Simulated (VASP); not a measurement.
# Nb2Te5 (P1) in VASP: single point with PBE

Aim: the single point of Nb2Te5 with PBE.

Everything below comes from runs of VASP 6.6.1. Logs are shortened: lines on timing, memory, paths and dates and some standing lists are left out, and cuts for length are marked.

## Step 1: The cell of the first run

The typed cell holds 7 atoms: a = 3.671 Å, b = 7.410 Å, c = 7.412 Å, α = 73.86°, β = 75.56°, γ = 75.56°.

## Step 2: Single point, PBE

INCAR reads:

```
SYSTEM = Nb2Te5
PREC = Accurate ; ENCUT = 500
EDIFF = 1E-6 ; ISMEAR = 0
SIGMA = 0.2 ; LREAL = .False.
LASPH = .True. ; NELM = 120
ALGO = Normal ; ISIF = 2
LWAVE = .False. ; LCHARG = .False.
GGA = PE ; NBANDS = 37
GGA_COMPAT = .False.
```

KPOINTS reads:

```
Automatic mesh
0
Gamma
  6 4 4
  0 0 0
```

POSCAR reads:

```
Nb2Te5
1.0
   -1.1246870241     -0.0000723383      3.4940294343
   -5.9231356079      4.4517067569      0.0352206391
   -5.9244332633     -4.4532078596      0.0350915866
Nb Te
2 5
Direct
    0.7123598958      0.7868791528      0.7869254293
    0.2876209936      0.2131091418      0.2131072056
   -0.0000317858      0.0000858973     -0.0001095610
    0.6473616456      0.5284889894      0.1757548711
    0.3526958061      0.8240967001      0.4716542946
    0.3526232158      0.4714940914      0.8243082658
    0.6473702290      0.1758460273      0.5283594946
```

Potentials or basis: VASP PAW PBE potentials, release 64 (Nb_sv, Te).

The run is started by

```
> cat potpaw_PBE.64/Nb_sv/POTCAR potpaw_PBE.64/Te/POTCAR > POTCAR
> mpirun -np 1 vasp_std > vasp.out
```

OUTCAR:

```text
SYSTEM = Nb2Te5
   PREC = Accurate
   ENCUT = 500
   EDIFF = 1E-6
   ISMEAR = 0
   LREAL = .False.
   LASPH = .True.
   NELM = 120
   ISIF = 2
   GGA = PE

 ion  position               nearest neighbor table
   1  0.712  0.787  0.787-   5 2.88   6 2.88   5 2.88   6 2.88   4 2.97   7 2.97   3 3.02   3 3.03

   2  0.288  0.213  0.213-   7 2.88   4 2.88   7 2.88   4 2.88   6 2.97   5 2.98   3 3.02   3 3.03

   3  1.000  0.000  1.000-   1 3.02   2 3.02   1 3.03   2 3.03
   4  0.647  0.528  0.176-   2 2.88   2 2.88   1 2.97   7 3.14   6 3.22   6 3.22   5 3.33
   5  0.353  0.824  0.472-   1 2.88   1 2.88   2 2.98   6 3.14   7 3.22   7 3.22   4 3.33
   6  0.353  0.471  0.824-   1 2.88   1 2.88   2 2.97   5 3.14   4 3.22   4 3.22   7 3.33
   7  0.647  0.176  0.528-   2 2.88   2 2.88   1 2.97   4 3.14   5 3.22   5 3.22   6 3.33

  LATTYP: Found a triclinic cell.
 ALAT       =     7.4031617709
 B/A-ratio  =     1.2028529144
 C/A-ratio  =     0.4958125734
 COS(alpha) =     0.0000505629
 COS(beta)  =     0.2461460543
 COS(gamma) =     0.6012336097

  Lattice vectors:

 A1 = (  -4.7984485838,   4.4517790952,  -3.4588087952)
 A2 = (   0.0012976554,   8.9049146165,   0.0001290525)
 A3 = (   1.1246870241,   0.0000723383,  -3.4940294343)

Analysis of symmetry for initial positions (statically):
=====================================================================
 Subroutine PRICEL returns:
 Original cell was already a primitive cell.

 Routine SETGRP: Setting up the symmetry group for a
 triclinic supercell.

 Subroutine GETGRP returns: Found  1 space group operations
 (whereof  1 operations were pure point group operations)
 out of a pool of  2 trial point group operations.

The static configuration has the point symmetry C_1 .

Analysis of symmetry for dynamics (positions and initial velocities):
=====================================================================
 Subroutine PRICEL returns:
 Original cell was already a primitive cell.

 Routine SETGRP: Setting up the symmetry group for a
 triclinic supercell.

 Subroutine GETGRP returns: Found  1 space group operations
 (whereof  1 operations were pure point group operations)
 out of a pool of  2 trial point group operations.

The dynamic configuration has the point symmetry C_1 .

 Subroutine INISYM returns: Found  1 space group operations
 (whereof  1 operations are pure point group operations),
 and found     1 'primitive' translations

----------------------------------------------------------------------------------------

                                     Primitive cell

  volume of cell :     183.9607

  direct lattice vectors                    reciprocal lattice vectors
    -1.124687024 -0.000072338  3.494029434     0.001701789 -0.000004404  0.286750297
    -5.923135608  4.451706757  0.035220639    -0.084581296  0.112310259 -0.027223400
    -5.924433263 -4.453207860  0.035091587    -0.084552812 -0.112284824 -0.027218882

  length of vectors
     3.670580689  7.409620029  7.411558618     0.286755347  0.143208601  0.143170972

  position of ions in fractional coordinates (direct lattice)
     0.712359896  0.786879153  0.786925429
     0.287620994  0.213109142  0.213107206
     0.999968214  0.000085897  0.999890439
     0.647361646  0.528488989  0.175754871
     0.352695806  0.824096700  0.471654295
     0.352623216  0.471494091  0.824308266
     0.647370229  0.175846027  0.528359495

  ion indices of the primitive-cell ions
   primitive index   ion index
                 1           1
                 2           2
                 3           3
                 4           4
                 5           5
                 6           6
                 7           7

----------------------------------------------------------------------------------------

 KPOINTS: Automatic mesh

Automatic generation of k-mesh.
 Grid dimensions read from file:
 generate k-points for:    6    4    4

 Generating k-lattice:

  Cartesian coordinates                     Fractional coordinates (reciprocal lattice)
     0.000283631 -0.000000734  0.047791716     0.166666667  0.000000000  0.000000000
    -0.021145324  0.028077565 -0.006805850     0.000000000  0.250000000  0.000000000
    -0.021138203 -0.028071206 -0.006804720     0.000000000 -0.000000000  0.250000000

  Length of vectors
     0.047792558  0.035802150  0.035792743

  Shift w.r.t. Gamma in fractional coordinates (k-lattice)
     0.000000000  0.000000000  0.000000000

 Subroutine IBZKPT returns following result:
 ===========================================

 Found     52 irreducible k-points:

 Following reciprocal coordinates:
            Coordinates               Weight
  0.000000  0.000000  0.000000      1.000000
  0.166667 -0.000000 -0.000000      2.000000
  0.333333  0.000000  0.000000      2.000000
  0.500000  0.000000  0.000000      1.000000
  0.000000  0.250000 -0.000000      2.000000
  0.166667  0.250000  0.000000      2.000000
[... 16 lines left out ...]
  0.333333  0.250000  0.250000      2.000000
  0.500000  0.250000  0.250000      2.000000
 [... further k-points ...]
   k-points           NKPTS =     52   k-points in BZ     NKDIM =     52   number of bands    NBANDS=     37
   number of dos      NEDOS =    301   number of ions     NIONS =      7
   total plane-waves  NPLWV =  81648
   dimension x,y,z NGX =    28 NGY =   54 NGZ =   54
   dimension x,y,z NGXF=    56 NGYF=  108 NGZF=  108
   ions per type =               2   5
   NGX,Y,Z   is equivalent  to a cutoff of  12.68, 12.12, 12.11 a.u.
   NGXF,Y,Z  is equivalent  to a cutoff of  25.36, 24.23, 24.23 a.u.
 SYSTEM =  Nb2Te5
   PREC   = accura    normal or accurate (medium, high low for compatibility)
   ISTART =      0    job   : 0-new  1-cont  2-samecut
   ICHARG =      2    charge: 1-file 2-atom 10-const
   ISPIN  =      1    spin polarized calculation?
   LNONCOLLINEAR =      F non collinear calculations
   LSORBIT =      F    spin-orbit coupling
   LASPH  =      T    aspherical Exc in radial PAW
   ENCUT  =  500.0 eV  36.75 Ry    6.06 a.u.   6.69 13.51 13.51*2*pi/ulx,y,z
   NELM   =    120;   NELMIN=  2; NELMDL= -5     # of ELM steps
   EDIFF  = 0.1E-05   stopping-criterion for ELM
   LREAL  =      F    real-space projection
   EDIFFG = 0.1E-04   stopping-criterion for IOM
   NSW    =      0    number of steps for IOM
   IBRION =     -1    ionic relax: 0-MD 1-quasi-New 2-CG
   NFREE  =      0    steps in history (QN), initial steepest desc. (CG)
   ISIF   =      2    stress and relaxation
   ISYM   =      2    0-nonsym 1-usesym 2-fastsym
   POTIM  = 0.5000    time-step for ionic-motion
   TEBEG  =    0.0;   TEEND  =   0.0 temperature during run
   PSTRESS=    0.0 pullay stress
   NELECT =      56.0000    total number of electrons
   NUPDOWN=      -1.0000    fix difference up-down
   EMIN   =  10.00;   EMAX   =-10.00  energy-range for DOS
   EFERMI =   0.00;   METHOD = LEGACY
   ISMEAR =     0;   SIGMA  =   0.20  broadening in eV -4-tet -1-fermi 0-gaus
   EFERMI_NEDOS =   21; number of points for ismear=-14 and -15
   IALGO  =     38    algorithm
   IMIX   =      4    mixing-type and parameters
     AMIX     =   0.40;   BMIX     =  1.00
     AMIX_MAG =   1.60;   BMIX_MAG =  1.00
  volume/ion in A,a.u.               =      26.28       177.35
  Fermi-wavevector in a.u.,A,eV,Ry     =   1.101275  2.081108 16.501237  1.212807
  Thomas-Fermi vector in A             =   2.237700
   LORBIT       =      0    0 simple, 1 ext, 2 COOP (PROOUT), +10 PAW based schemes
   GGA     = PE    functional components
   LHFCALC =     F    Hartree Fock is set to
   AEXX    =    0.0000 exact exchange contribution
   IVDW    =     0    specifies the selected vdW correction
   LEPSILON=     F    determine dielectric tensor
   LRPA    =     F    only Hartree local field effects (RPA)
 non-spin polarized calculation
 Gauss-broadening in eV      SIGMA  =   0.20
  energy-cutoff  :      500.00
  volume of cell :      183.96
 maximum number of plane-waves:      4699
   NGX = 13   NGY = 27   NGZ = 27

 number of electron      55.9999999 magnetization

 Free energy of the ion-electron system (eV)
  ---------------------------------------------------
  ext. energy  EPLUGINS =         0.00000000
  ---------------------------------------------------
  free energy    TOTEN  =       -37.93932653 eV

  energy without entropy =      -37.85486932  energy(sigma->0) =      -37.89709793

 E-fermi :   8.5230     XC(G=0): -10.2695

 val. band max:        8.5101945980   @ k =  -0.1667   0.5000   0.2500
 cond. band min:       8.5238908929   @ k =   0.1667   0.2500   0.2500
 fundamental gap:      0.0136962949
 Fermi energy:         8.5229725157

 k-point     1 :       0.0000    0.0000    0.0000
  band No.  band energies     occupation
      1     -47.0239      2.00000
      2     -47.0236      2.00000
      3     -23.1106      2.00000
      4     -23.1085      2.00000
      5     -23.0797      2.00000
      6     -23.0755      2.00000
[... 29 lines left out ...]
     36      11.1093      0.00000
     37      11.3250      0.00000

 k-point     2 :       0.1667   -0.0000   -0.0000
  band No.  band energies     occupation
      1     -47.0227      2.00000
      2     -47.0225      2.00000
      3     -23.1079      2.00000
      4     -23.1056      2.00000
      5     -23.0982      2.00000
      6     -23.0976      2.00000
[... 29 lines left out ...]
     36      10.8798      0.00000
     37      10.9166      0.00000

 k-point     3 :       0.3333    0.0000    0.0000
  band No.  band energies     occupation
      1     -47.0203      2.00000
      2     -47.0201      2.00000
      3     -23.1452      2.00000
      4     -23.1447      2.00000
      5     -23.1005      2.00000
      6     -23.0976      2.00000
[... 29 lines left out ...]
     36      10.9050      0.00000
     37      11.2533      0.00000

 k-point     4 :       0.5000    0.0000    0.0000
  band No.  band energies     occupation
      1     -47.0191      2.00000
      2     -47.0190      2.00000
      3     -23.1679      2.00000
      4     -23.1675      2.00000
      5     -23.0973      2.00000
      6     -23.0941      2.00000
[... 29 lines left out ...]
     36      11.5352      0.00000
     37      11.8154      0.00000
[... 683 lines left out ...]
      1     -47.0227      2.00000
      2     -47.0225      2.00000
      3     -23.1081      2.00000
      4     -23.1055      2.00000
      5     -23.0984      2.00000
      6     -23.0975      2.00000
[... 29 lines left out ...]
     36      10.9921      0.00000
     37      11.1162      0.00000

 k-point    23 :       0.3333    0.2500    0.2500
  band No.  band energies     occupation
      1     -47.0203      2.00000
      2     -47.0201      2.00000
      3     -23.1450      2.00000
      4     -23.1448      2.00000
      5     -23.1004      2.00000
      6     -23.0977      2.00000
[... 29 lines left out ...]
     36      10.7685      0.00000
     37      11.4388      0.00000

 k-point    24 :       0.5000    0.2500    0.2500
  band No.  band energies     occupation
      1     -47.0191      2.00000
      2     -47.0190      2.00000
      3     -23.1680      2.00000
      4     -23.1675      2.00000
      5     -23.0973      2.00000
      6     -23.0941      2.00000
[... 29 lines left out ...]
     36      11.1049      0.00000
     37      11.5274      0.00000

 [... further k-points ...]

------------------------ aborting loop because EDIFF is reached ----------------------------------------

  FORCE on cell =-STRESS in cart. coord.  units (eV):
  Direction    XX          YY          ZZ          XY          YZ          ZX
  --------------------------------------------------------------------------------------
  -------------------------------------------------------------------------------------
  Total       -0.1352385     -0.1363587     -0.1218861      0.0024232      0.0027426      0.0052222
  in kB       -1.1778384     -1.1875952     -1.0615483      0.0211048      0.0238867      0.0454821
  external PRESSURE =      -1.1423273 kB  Pullay stress =       0.0000000 kB

 VOLUME and BASIS-vectors are now :
 -----------------------------------------------------------------------------
  energy-cutoff  :      500.00
  volume of cell :      183.96
      direct lattice vectors                 reciprocal lattice vectors
    -1.124687024 -0.000072338  3.494029434     0.001701789 -0.000004404  0.286750297
    -5.923135608  4.451706757  0.035220639    -0.084581296  0.112310259 -0.027223400
    -5.924433263 -4.453207860  0.035091587    -0.084552812 -0.112284824 -0.027218882

 POSITION                                       TOTAL-FORCE (eV/Angst)
 -----------------------------------------------------------------------------------
    -10.12406     -0.00144      2.54434        -0.003435      0.001708      0.001366
     -2.84830     -0.00033      1.01994         0.004151     -0.002277     -0.000096
     -7.04894     -4.45241      3.52901        -0.000909     -0.001369      0.000177
     -4.89964      1.56996      2.28668        -0.006735     -0.007489     -0.003727
     -8.07219      1.56824      1.27791         0.005510     -0.002085      0.002233
     -8.07287     -1.57189      1.27761         0.007585      0.008202      0.003485
     -4.89988     -1.57013      2.28667        -0.006165      0.003311     -0.003437
 -----------------------------------------------------------------------------------
    total drift:                               -0.000067     -0.000006     -0.000020

  FREE ENERGIE OF THE ION-ELECTRON SYSTEM (eV)
  ---------------------------------------------------
  free  energy   TOTEN  =       -37.9393265330 eV

  energy  without entropy=      -37.8548693228  energy(sigma->0) =      -37.89709793
```

Wall time 13 min (1 thread of Intel Xeon 8259CL, shared host); peak memory 0.44 GiB.

Results:

| Item | Value |
| --- | --- |
| Free energy | -37.9393 eV |
| Pressure | -0.1 GPa |
| Largest force | 0.012 eV/Å |
| Band gap on the k mesh | zero (bands 28 and 29 overlap by 0.23 eV) |

Forces in eV/Å, atoms in the order of the input:
```
Nb  -0.003  0.002  0.001
Nb   0.004 -0.002  0.000
Te  -0.001 -0.001  0.000
Te  -0.007 -0.007 -0.004
Te   0.006 -0.002  0.002
Te   0.008  0.008  0.003
Te  -0.006  0.003 -0.003
```

Levels at points of the mesh, in eV from the Fermi level:
```
           k point  band 26  band 27  band 28  band 29  band 30  band 31
(0.00, 0.00, 0.00)    -0.83    -0.37     0.21     0.28     0.48     0.73
(0.50, 0.00, 0.00)    -1.47    -1.46    -0.28     0.59     0.75     0.80
(0.00, 0.50, 0.00)    -1.07    -0.44     0.14     0.16     0.73     1.13
(0.50, 0.50, 0.00)    -1.30    -1.14    -0.63     0.73     0.84     1.17
(0.00, 0.00, 0.50)    -1.07    -0.44     0.14     0.16     0.73     1.13
(0.50, 0.00, 0.50)    -1.30    -1.14    -0.63     0.73     0.83     1.17
(0.00, 0.50, 0.50)    -0.56    -0.46    -0.04    -0.03     0.35     0.38
(0.50, 0.50, 0.50)    -1.46    -1.44    -0.29     0.59     0.75     0.81
```

Caveat: spin-orbit coupling is left out, which moves the levels of the heavy elements.
